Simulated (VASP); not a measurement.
Crystal: Fe.

```
CELL_PARAMETERS angstrom
-1.38080 1.38080 1.38080
1.38080 -1.38080 1.38080
1.38080 1.38080 -1.38080
ATOMIC_POSITIONS crystal
Fe 0.00000 0.00000 0.00000
```

Base run:

* Program: VASP 6.6.1
* Functional: PBE
* Potentials or basis: VASP PAW PBE potentials, release 64 (Fe)
* Cutoff: 600 eV
* k mesh: 16 × 16 × 16
* Occupations: methfessel-paxton, width 0.2 eV
* Spin: no spin polarisation

Its results: band gap on the k mesh zero (bands 4 and 5 overlap by 2.03 eV); pressure -1.7 GPa.

Q: The run is repeated on the same cell with these changes: occupations from methfessel-paxton, width 0.2 eV to gaussian, width 0.3 eV. What comes out?

A: Band gap on the k mesh zero (bands 4 and 5 overlap by 2.03 eV); pressure 0.0 GPa.

Caveats: the run has no spin polarisation; so wide a smearing shifts energies and pressures (at least some runs).

Run times: two timed runs behind this (PBE single point) needed 13 s of wall time each, on one MPI rank of Intel Xeon Platinum 8375C (Ice Lake). Launch command: `mpirun -np 1 vasp_std > vasp.out`. The hosts were shared with other jobs.
